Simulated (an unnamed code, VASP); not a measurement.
**Two plane-wave programs on TiTe2**

POSCAR

```
TiTe2
1.0
    4.5451853460      0.0000000000      0.0000000000
    0.0000000000      4.5451853460      0.0000000000
    0.0000000000      0.0000000000      6.5981013987
Ti Te
2 4
Direct
    0.0000000000      0.0000000000      0.0000000000
    0.5000000000      0.5000000000      0.5000000000
    0.0000000000      0.5000000000      0.3032141976
    0.0000000000      0.5000000000      0.8032141976
    0.5000000000      0.0000000000      0.6967858024
    0.5000000000      0.0000000000      0.1967858024
```

INCAR.step1

```
SYSTEM = TiTe2
  PREC = Accurate
  ENCUT = 550
  ISMEAR = 0
  SIGMA = 0.1
  LREAL = .FALSE.
  LASPH = .TRUE.
  NELM = 120
  GGA = PE
  ALGO = Normal
  EDIFF = 1E-5
  LWAVE = .TRUE.
  LCHARG = .FALSE.
  GGA_COMPAT = .FALSE.
  IBRION = 2
  ISIF = 3
  EDIFFG = -0.005
  NELMIN = 4
  NSW = 100
```

The input INCAR.step2:

```
SYSTEM = TiTe2
  PREC = Accurate
  ENCUT = 550
  EDIFF = 1E-7
  ISMEAR = 0
  SIGMA = 0.1
  LREAL = .FALSE.
  LASPH = .TRUE.
  NELM = 120
  ALGO = Normal
  ISIF = 3
  LWAVE = .FALSE.
  LCHARG = .FALSE.
  METAGGA = R2SCAN
  LMIXTAU = .TRUE.
  IBRION = 2
  NSW = 80
  EDIFFG = -0.05
  ISTART = 1
  GGA_COMPAT = .FALSE.
  NELMIN = 4
```

Contents of KPOINTS:

```
regular mesh
0
G
  4 4 4
  0 0 0
```

Input for the unnamed code:

```yaml
crystal:
  lattice:
    - [4.545185346, 0.0, 0.0]
    - [0.0, 4.545185346, 0.0]
    - [0.0, 0.0, 6.5981013987]
  atoms:
    - { symbol: Ti, position: [0.0, 0.0, 0.0] }
    - { symbol: Ti, position: [0.5, 0.5, 0.5] }
    - { symbol: Te, position: [0.0, 0.5, 0.3032141976] }
    - { symbol: Te, position: [0.0, 0.5, 0.8032141976] }
    - { symbol: Te, position: [0.5, 0.0, 0.6967858024] }
    - { symbol: Te, position: [0.5, 0.0, 0.1967858024] }
basis:
  ecutwfc: 500
kpoints:
  mp_grid: { grid: [4, 4, 4] }
hamiltonian:
  xc: r2scan
scf:
  occupations: { method: gaussian, width: 0.1 }
output:
  forces: true
  stress: true
  eigenvalues: true
relax:
  adjacent_minimum: "off"
  f_tol: 0.05
  max_steps: 60
  cell: { stress_tol: 0.5 }
```

Alike in both runs: task relaxation of cell and atoms; functional r2SCAN; k mesh 4 × 4 × 4; occupations gaussian, width 0.1 eV; no spin polarisation.

|  | VASP | unnamed code |
| --- | --- | --- |
| version | VASP 6.6.1 | unnamed code |
| potentials or method | VASP PAW PBE potentials, release 64 (Ti_sv, Te), cutoff 550 eV | scalar-relativistic, plane waves, PAW |
| valence electrons in the cell | 48 | 88 |

```tsv
	VASP	unnamed code	unnamed code less VASP
gap on the k mesh at the Fermi level, each at its own relaxed structure (eV)	none	none	-
relaxed volume (Å³/atom)	27.49	27.51	+0.023
relaxed length of the cell vector where the two differ most in proportion (Å)	7.091	7.071	-0.0198
```

VASP's potentials were made for PBE, not for r2SCAN. A gap of «none» marks a metal or a gap that the smearing closes. VASP's potentials hold 48 valence electrons a cell and the unnamed code's 88, so a difference there can come from the potentials and not from the codes.

Spin-orbit coupling is off throughout. Noted on VASP's run: the volume moved by over 15 %.

How long it took:

- unnamed code: 174 s of wall time on 1 thread of an Intel Xeon at 2.5 GHz (Skylake/Cascade Lake), started by `dft run input.yaml --threads 1 --pin off --max-ram 2560MiB --backend cpu --events-out ev --progress --plain --runs-dir out`.

Each run was timed once on a shared host, so it is rough. The unnamed code's time covers its whole relaxation, of 5 steps. The unnamed code was a development build. These times show the scale of the cost.
